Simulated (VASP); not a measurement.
Wanted: the native input for a VASP 6.6.1 run.

```
Task                   : single point
Functional             : LDA
Potentials or basis    : VASP PAW LDA potentials, release 64 (Sn_d, O)
Cutoff                 : 520 eV
k mesh                 : 6 × 6 × 8
Occupations            : gaussian, width 0.05 eV
Spin                   : no spin polarisation
Dipole correction      : no
Further INCAR settings : ALGO = Normal; EDIFF = 1e-06; NBANDS = 35
```

The structure of SnO2 lies in POSCAR:

```
SnO2
1.0
    4.7212714761      0.0000000000      0.0000000000
    0.0000000000      4.7242464798      0.0000000000
    0.0000000000      0.0000000000      3.1900193999
Sn O
2 4
Direct
    0.5000000000      0.5000000000      0.5000000000
    0.0000000000      0.0000000000      0.0000000000
    0.3504980925      0.3514749487     -0.0470216576
    0.8055669685      0.1934278808      0.5000000000
    0.1944330315      0.8065721192      0.5000000000
    0.6944330315      0.6934278808      0.0000000000
```

This cell differs from its parent crystal: atom 3 (O) moved by (+0.300, -0.150) A along [1 1 0] and z.

One way to write it, as run:

INCAR

```
PREC = Accurate ; ENCUT = 520
EDIFF = 1E-6 ; ISMEAR = 0
SIGMA = 0.05 ; LREAL = False
LASPH = True ; NELM = 80
ALGO = Normal ; ISIF = 2
LWAVE = False ; LCHARG = False
GGA = CA ; NBANDS = 35
```

KPOINTS

```
Automatic mesh
0
Gamma
  6 6 8
```

Potentials or basis: VASP PAW LDA potentials, release 64 (Sn_d, O).

Command:

```sh
$ cat potpaw_LDA.64/Sn_d/POTCAR potpaw_LDA.64/O/POTCAR > POTCAR
$ mpirun -np 1 vasp_std > vasp.out
```

It gave:

```
Pressure               : 12.0 GPa
Largest force          : 9.675 eV/Å
Band gap on the k mesh : 1.27 eV
```

Caveat: the cell differs from its parent crystal (atom 3 (O) moved by (+0.300, -0.150) A along [1 1 0] and z); the stress differs along the axes, from 8 to 19 GPa; spin-orbit coupling is left out, which moves the levels of the heavy elements; forces of over 1 eV/Å act on the atoms, so gaps and moduli don't describe the material at rest.

It took 3.1 min on 1 thread of Intel Xeon 8481C, with other jobs on the host, peak memory 0.36 GiB.
